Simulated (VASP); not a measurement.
# Sn2P3 (P-3m1) in VASP: further runs

The runs below take Sn2P3 through single point, relaxation of cell and atoms, with PBE.

All numbers are computed with VASP 6.6.1; they aren't measurements. Logs are shortened: lines on timing, memory, paths and dates and some standing lists are left out, and cuts for length are marked.

### 1 The cell of the first run

Symmetry: P-3m1, No. 164, trigonal system. The conventional cell has a = 3.422 Å, b = 3.422 Å, c = 12.254 Å, α = 90.00°, β = 90.00°, γ = 120.00°. Within 3.6 Å of Sn (site symmetry 3m) lie 3 P at 2.77 Å and 6 Sn at 3.42 Å. P (site symmetry -3m) has 6 Sn at 2.77 Å and 6 P at 3.42 Å within 3.6 Å. Within 3.1 Å of P (site symmetry 3m) lie 3 P at 2.32 Å.

### 2 Single point, PBE

File INCAR:

```
ALGO = Normal
EDIFF = 1E-6
ENCUT = 520
GGA = PE
ISIF = 2
ISMEAR = 0
LASPH = True
LCHARG = False
LREAL = False
LWAVE = False
NBANDS = 30
NELM = 60
PREC = Accurate
SIGMA = 0.1
```

File KPOINTS:

```
k-points
0
Gamma
  12 12 4
```

File POSCAR:

```
Sn2P3
1.0
    3.4215779559      0.0000000000      0.0000000000
   -1.7107889780      2.9631734309      0.0000000000
    0.0000000000      0.0000000000     12.2544276099
Sn P
2 3
Direct
    0.3333333333      0.6666666667      0.1579925345
    0.6666666667      0.3333333333      0.8420074655
    0.0000000000      0.0000000000      0.0000000000
    0.3333333333      0.6666666667      0.5493378149
    0.6666666667      0.3333333333      0.4506621851
```

Potentials or basis: VASP PAW PBE potentials, release 64 (Sn_d, P).

Launch:

```
$ cat potpaw_PBE.64/Sn_d/POTCAR potpaw_PBE.64/P/POTCAR > POTCAR
$ mpirun -np 1 vasp_std > vasp.out
```

OUTCAR:

```text
EDIFF = 1E-6
   ENCUT = 520
   GGA = PE
   ISIF = 2
   ISMEAR = 0
   LASPH = True
   LREAL = False
   NELM = 60
   PREC = Accurate

 ion  position               nearest neighbor table
   1  0.333  0.667  0.158-   3 2.77   3 2.77   3 2.77
   2  0.667  0.333  0.842-   3 2.77   3 2.77   3 2.77
   3  0.000  0.000  0.000-   2 2.77   1 2.77   2 2.77   1 2.77   2 2.77   1 2.77
   4  0.333  0.667  0.549-   5 2.32   5 2.32   5 2.32
   5  0.667  0.333  0.451-   4 2.32   4 2.32   4 2.32

  LATTYP: Found a hexagonal cell.
 ALAT       =     3.4215779559
 C/A-ratio  =     3.5815134911

  Lattice vectors:

 A1 = (   3.4215779559,   0.0000000000,   0.0000000000)
 A2 = (  -1.7107889780,   2.9631734309,   0.0000000000)
 A3 = (   0.0000000000,   0.0000000000,  12.2544276099)

Analysis of symmetry for initial positions (statically):
=====================================================================
 Subroutine PRICEL returns:
 Original cell was already a primitive cell.

 Routine SETGRP: Setting up the symmetry group for a
 hexagonal supercell.

 Subroutine GETGRP returns: Found 12 space group operations
 (whereof 12 operations were pure point group operations)
 out of a pool of 24 trial point group operations.

The static configuration has the point symmetry D_3d.

Analysis of symmetry for dynamics (positions and initial velocities):
=====================================================================
 Subroutine PRICEL returns:
 Original cell was already a primitive cell.

 Routine SETGRP: Setting up the symmetry group for a
 hexagonal supercell.

 Subroutine GETGRP returns: Found 12 space group operations
 (whereof 12 operations were pure point group operations)
 out of a pool of 24 trial point group operations.

The dynamic configuration has the point symmetry D_3d.

 Subroutine INISYM returns: Found 12 space group operations
 (whereof 12 operations are pure point group operations),
 and found     1 'primitive' translations

----------------------------------------------------------------------------------------

                                     Primitive cell

  volume of cell :     124.2443

  direct lattice vectors                    reciprocal lattice vectors
     3.421577956  0.000000000  0.000000000     0.292262813  0.168738014  0.000000000
    -1.710788978  2.963173431  0.000000000     0.000000000  0.337476028  0.000000000
     0.000000000  0.000000000 12.254427610     0.000000000  0.000000000  0.081603159

  length of vectors
     3.421577956  3.421577956 12.254427610     0.337476028  0.337476028  0.081603159

  position of ions in fractional coordinates (direct lattice)
     0.333333333  0.666666667  0.157992535
     0.666666667  0.333333333  0.842007466
     0.000000000  0.000000000  0.000000000
     0.333333333  0.666666667  0.549337815
     0.666666667  0.333333333  0.450662185

  ion indices of the primitive-cell ions
   primitive index   ion index
                 1           1
                 2           2
                 3           3
                 4           4
                 5           5

----------------------------------------------------------------------------------------

 KPOINTS: k-points

Automatic generation of k-mesh.
 Grid dimensions read from file:
 generate k-points for:   12   12    4

 Generating k-lattice:

  Cartesian coordinates                     Fractional coordinates (reciprocal lattice)
     0.024355234  0.014061501  0.000000000     0.083333333  0.000000000  0.000000000
     0.000000000  0.028123002  0.000000000     0.000000000  0.083333333  0.000000000
     0.000000000  0.000000000  0.020400790     0.000000000  0.000000000  0.250000000

  Length of vectors
     0.028123002  0.028123002  0.020400790

  Shift w.r.t. Gamma in fractional coordinates (k-lattice)
     0.000000000  0.000000000  0.000000000

 Subroutine IBZKPT returns following result:
 ===========================================

 Found     69 irreducible k-points:

 Following reciprocal coordinates:
            Coordinates               Weight
  0.000000  0.000000  0.000000      1.000000
  0.083333  0.000000  0.000000      6.000000
  0.166667  0.000000  0.000000      6.000000
  0.250000  0.000000  0.000000      6.000000
  0.333333  0.000000  0.000000      6.000000
  0.416667 -0.000000  0.000000      6.000000
[... 16 lines left out ...]
  0.166667  0.000000  0.250000      6.000000
  0.000000  0.166667  0.250000      6.000000
 [... further k-points ...]
   k-points           NKPTS =     69   k-points in BZ     NKDIM =     69   number of bands    NBANDS=     30
   number of dos      NEDOS =    301   number of ions     NIONS =      5
   total plane-waves  NPLWV =  75264
   dimension x,y,z NGX =    28 NGY =   28 NGZ =   96
   dimension x,y,z NGXF=    56 NGYF=   56 NGZF=  192
   ions per type =               2   3
   NGX,Y,Z   is equivalent  to a cutoff of  13.60, 13.60, 13.02 a.u.
   NGXF,Y,Z  is equivalent  to a cutoff of  27.21, 27.21, 26.05 a.u.
 SYSTEM =  unknown system
   PREC   = accura    normal or accurate (medium, high low for compatibility)
   ISTART =      0    job   : 0-new  1-cont  2-samecut
   ICHARG =      2    charge: 1-file 2-atom 10-const
   ISPIN  =      1    spin polarized calculation?
   LNONCOLLINEAR =      F non collinear calculations
   LSORBIT =      F    spin-orbit coupling
   LASPH  =      T    aspherical Exc in radial PAW
   ENCUT  =  520.0 eV  38.22 Ry    6.18 a.u.   6.36  6.36 22.79*2*pi/ulx,y,z
   NELM   =     60;   NELMIN=  2; NELMDL= -5     # of ELM steps
   EDIFF  = 0.1E-05   stopping-criterion for ELM
   LREAL  =      F    real-space projection
   EDIFFG = 0.1E-04   stopping-criterion for IOM
   NSW    =      0    number of steps for IOM
   IBRION =     -1    ionic relax: 0-MD 1-quasi-New 2-CG
   NFREE  =      0    steps in history (QN), initial steepest desc. (CG)
   ISIF   =      2    stress and relaxation
   ISYM   =      2    0-nonsym 1-usesym 2-fastsym
   POTIM  = 0.5000    time-step for ionic-motion
   TEBEG  =    0.0;   TEEND  =   0.0 temperature during run
   PSTRESS=    0.0 pullay stress
   NELECT =      43.0000    total number of electrons
   NUPDOWN=      -1.0000    fix difference up-down
   EMIN   =  10.00;   EMAX   =-10.00  energy-range for DOS
   EFERMI =   0.00;   METHOD = LEGACY
   ISMEAR =     0;   SIGMA  =   0.10  broadening in eV -4-tet -1-fermi 0-gaus
   EFERMI_NEDOS =   21; number of points for ismear=-14 and -15
   IALGO  =     38    algorithm
   IMIX   =      4    mixing-type and parameters
     AMIX     =   0.40;   BMIX     =  1.00
     AMIX_MAG =   1.60;   BMIX_MAG =  1.00
  volume/ion in A,a.u.               =      24.85       167.69
  Fermi-wavevector in a.u.,A,eV,Ry     =   1.149402  2.172056 17.975012  1.321126
  Thomas-Fermi vector in A             =   2.286072
   LORBIT       =      0    0 simple, 1 ext, 2 COOP (PROOUT), +10 PAW based schemes
   GGA     = PE    functional components
   LHFCALC =     F    Hartree Fock is set to
   AEXX    =    0.0000 exact exchange contribution
   IVDW    =     0    specifies the selected vdW correction
   LEPSILON=     F    determine dielectric tensor
   LRPA    =     F    only Hartree local field effects (RPA)
 non-spin polarized calculation
 Gauss-broadening in eV      SIGMA  =   0.10
  energy-cutoff  :      520.00
  volume of cell :      124.24
 maximum number of plane-waves:      3370
 NGX is ok and might be reduce to    28

 number of electron      42.9999999 magnetization

 Free energy of the ion-electron system (eV)
  ---------------------------------------------------
  ext. energy  EPLUGINS =         0.00000000
  ---------------------------------------------------
  free energy    TOTEN  =       -23.09697897 eV

  energy without entropy =      -23.08782600  energy(sigma->0) =      -23.09240248

 E-fermi :   6.0652     XC(G=0):  -9.4780

 val. band max:        6.0527143671   @ k =   0.2500   0.1667   0.0000
 cond. band min:       6.0795773627   @ k =   0.4167  -0.0000   0.2500
 fundamental gap:      0.0268629955
 Fermi energy:         6.0652257755

 k-point     1 :       0.0000    0.0000    0.0000
  band No.  band energies     occupation
      1     -15.3738      2.00000
      2     -15.3738      2.00000
      3     -15.3725      2.00000
      4     -15.3725      2.00000
      5     -15.3548      2.00000
      6     -15.3457      2.00000
[... 22 lines left out ...]
     29      11.8026      0.00000
     30      13.1497      0.00000

 k-point     2 :       0.0833    0.0000    0.0000
  band No.  band energies     occupation
      1     -15.3757      2.00000
      2     -15.3744      2.00000
      3     -15.3656      2.00000
      4     -15.3643      2.00000
      5     -15.3493      2.00000
      6     -15.3406      2.00000
[... 22 lines left out ...]
     29      12.0374      0.00000
     30      12.3097      0.00000

 k-point     3 :       0.1667    0.0000    0.0000
  band No.  band energies     occupation
      1     -15.3829      2.00000
      2     -15.3814      2.00000
      3     -15.3431      2.00000
      4     -15.3419      2.00000
      5     -15.3324      2.00000
      6     -15.3252      2.00000
[... 22 lines left out ...]
     29      11.5472      0.00000
     30      12.3659      0.00000

 k-point     4 :       0.2500    0.0000    0.0000
  band No.  band energies     occupation
      1     -15.3943      2.00000
      2     -15.3921      2.00000
      3     -15.3217      2.00000
      4     -15.3132      2.00000
      5     -15.3122      2.00000
      6     -15.3116      2.00000
[... 616 lines left out ...]
     29      12.0756      0.00000
     30      12.1845      0.00000

 k-point    23 :       0.1667    0.0000    0.2500
  band No.  band energies     occupation
      1     -15.3829      2.00000
      2     -15.3814      2.00000
      3     -15.3431      2.00000
      4     -15.3419      2.00000
      5     -15.3324      2.00000
      6     -15.3252      2.00000
[... 22 lines left out ...]
     29      11.5806      0.00000
     30      12.2378      0.00000

 k-point    24 :       0.0000    0.1667    0.2500
  band No.  band energies     occupation
      1     -15.3829      2.00000
      2     -15.3814      2.00000
      3     -15.3431      2.00000
      4     -15.3419      2.00000
      5     -15.3324      2.00000
      6     -15.3252      2.00000
[... 22 lines left out ...]
     29      11.5064      0.00000
     30      12.4306      0.00000

 [... further k-points ...]
[... 5 lines left out ...]
  --------------------------------------------------------------------------------------
  -------------------------------------------------------------------------------------
  Total       -0.1175659     -0.1175659     -0.0748881      0.0000000      0.0000000     -0.0000000
  in kB       -1.5160567     -1.5160567     -0.9657097      0.0000000      0.0000000     -0.0000000
  external PRESSURE =      -1.3326077 kB  Pullay stress =       0.0000000 kB

 VOLUME and BASIS-vectors are now :
 -----------------------------------------------------------------------------
  energy-cutoff  :      520.00
  volume of cell :      124.24
      direct lattice vectors                 reciprocal lattice vectors
     3.421577956  0.000000000  0.000000000     0.292262813  0.168738014  0.000000000
    -1.710788978  2.963173431  0.000000000     0.000000000  0.337476028  0.000000000
     0.000000000  0.000000000 12.254427610     0.000000000  0.000000000  0.081603159

 POSITION                                       TOTAL-FORCE (eV/Angst)
 -----------------------------------------------------------------------------------
     -0.00000      1.97545      1.93611        -0.000000      0.000000      0.001258
      1.71079      0.98772     10.31832         0.000000      0.000000     -0.001258
      0.00000      0.00000      0.00000        -0.000000      0.000000      0.000000
     -0.00000      1.97545      6.73182        -0.000000      0.000000     -0.051576
      1.71079      0.98772      5.52261        -0.000000     -0.000000      0.051576
 -----------------------------------------------------------------------------------
    total drift:                               -0.000000      0.000000     -0.000000

  FREE ENERGIE OF THE ION-ELECTRON SYSTEM (eV)
  ---------------------------------------------------
  free  energy   TOTEN  =       -23.0969789690 eV

  energy  without entropy=      -23.0878259988  energy(sigma->0) =      -23.09240248
```

It took 2.2 min on 1 thread of Intel Xeon 6975P-C (Granite Rapids), shared host; peak memory 0.39 GiB.

What came out:

| Quantity | Value |
| --- | --- |
| Free energy | -23.0970 eV |
| Pressure | -0.1 GPa |
| Largest force | 0.052 eV/Å |
| Band gap on the k mesh | zero (an odd number of electrons rules out a gap without spin polarisation) |

Forces on the atoms (eV/Å):
```
Sn   0.000  0.000  0.001
Sn   0.000  0.000 -0.001
P    0.000  0.000  0.000
P    0.000  0.000 -0.052
P    0.000  0.000  0.052
```

Levels at points of the mesh, in eV from the Fermi level:
```tsv
k point	band 19	band 20	band 21	band 22	band 23	band 24	band 25	band 26
(0.00, 0.00, 0.00)	-1.74	0.89	0.89	1.12	1.87	1.87	3.01	5.20
(0.50, 0.00, 0.00)	-2.87	-2.09	-1.80	-1.01	0.22	1.60	1.72	2.15
(0.00, 0.00, 0.50)	-0.72	0.89	0.89	0.97	1.87	1.87	2.42	5.25
(0.50, 0.00, 0.50)	-3.00	-1.92	-1.57	-1.01	0.14	0.91	1.59	2.88
```

Caveat: spin-orbit coupling is left out, which moves the levels of the heavy elements; an odd number of electrons without spin polarisation forces a metal; a magnetic or distorted state may lie lower.

### 3 Relaxation of cell and atoms, PBE

This run uses another cell than the first one, of 24.95 Å³/atom.

File INCAR:

```
PREC = Accurate ; ENCUT = 600
EDIFF = 1E-6 ; ISMEAR = 0
SIGMA = 0.1 ; LREAL = F
LASPH = T ; NELM = 60
ALGO = Normal ; ISIF = 3
LWAVE = F ; LCHARG = F
GGA = PE ; IBRION = 2
NSW = 100 ; EDIFFG = -0.01
```

File KPOINTS:

```
regular mesh
0
Gamma
  12 12 4
```

File POSCAR:

```
Sn2P3
1.0
    3.5052357064      0.0000000000      0.0000000000
   -1.7526178532      3.0356231680      0.0000000000
    0.0000000000      0.0000000000     11.7236318023
Sn P
2 3
Direct
    0.3333333333      0.6666666667      0.1550877443
    0.6666666667      0.3333333333      0.8449122557
    0.0000000000      0.0000000000      0.0000000000
    0.3333333333      0.6666666667      0.5505539943
    0.6666666667      0.3333333333      0.4494460057
```

Potentials or basis: VASP PAW PBE potentials, release 64 (Sn_d, P).

Launch:

```
$ cat potpaw_PBE.64/Sn_d/POTCAR potpaw_PBE.64/P/POTCAR > POTCAR
$ mpirun -np 1 vasp_std > vasp.out
```

It took 14 min on 1 thread of Intel Xeon 6975P-C (Granite Rapids), shared host; peak memory 0.42 GiB.

The run converged. Its results:

```
Free energy                           : -23.0974 eV
Relaxed volume                        : 24.82 Å³/atom
Relaxed cell                          : a = 3.419 Å, b = 3.419 Å, c = 12.259 Å, α = 90.00°, β = 90.00°, γ = 120.00°
Space group after relaxing (to 0.1 Å) : P-3m1 (No. 164)
Energy gained by relaxing             : 4.5 meV/atom
Ionic steps                           : 14
Pressure after relaxing               : 0.0 GPa
Largest force after relaxing          : 0.005 eV/Å
Band gap on the k mesh                : zero (an odd number of electrons rules out a gap without spin polarisation)
```

Forces in eV/Å, atoms in the order of the input:
```
Sn   0.000  0.000 -0.005
Sn   0.000  0.000  0.005
P    0.000  0.000  0.000
P    0.000  0.000 -0.004
P    0.000  0.000  0.004
```

Step by step:
```csv
step,energy change (eV),largest force (eV/Å),pressure (GPa),volume (Å³)
1,0.0000,0.0902,-0.07,124.75
2,-0.0054,0.0513,-0.07,124.54
3,-0.0076,0.1253,-0.06,124.36
4,-0.0094,0.2771,-0.05,123.97
5,-0.0145,0.1022,0.16,123.74
6,-0.0173,0.1875,0.51,123.35
7,-0.0191,0.2174,0.42,123.54
8,-0.0199,0.2527,0.33,123.74
9,-0.0217,0.1457,0.13,124.00
10,-0.0224,0.0250,-0.12,124.33
11,-0.0224,0.0228,-0.08,124.30
12,-0.0224,0.0239,-0.11,124.31
13,-0.0225,0.0151,-0.07,124.22
14,-0.0225,0.0047,-0.01,124.09
```

Final structure:
```
Sn P
1.0
     3.41880    0.00000    0.00000
    -1.70940    2.96077    0.00000
     0.00000    0.00000   12.25907
Sn P
2 3
Direct
  0.33333 0.66667 0.15815
  0.66667 0.33333 0.84185
  0.00000 0.00000 0.00000
  0.33333 0.66667 0.54919
  0.66667 0.33333 0.45081
```

Levels at points of the mesh, in eV from the Fermi level:
```
           k point  band 19  band 20  band 21  band 22  band 23  band 24  band 25
(0.00, 0.00, 0.00)    -1.74     0.91     0.91     1.13     1.87     1.87     3.01
(0.50, 0.00, 0.00)    -2.87    -2.09    -1.80    -1.00     0.21     1.60     1.71
(0.00, 0.00, 0.50)    -0.73     0.91     0.91     0.98     1.87     1.87     2.41
(0.50, 0.00, 0.50)    -3.00    -1.93    -1.58    -1.00     0.14     0.91     1.58
```

Caveat: spin-orbit coupling is left out, which moves the levels of the heavy elements; an odd number of electrons without spin polarisation forces a metal; a magnetic or distorted state may lie lower.

The gap in the log of VASP goes by the Fermi energy; the results here count the filled bands.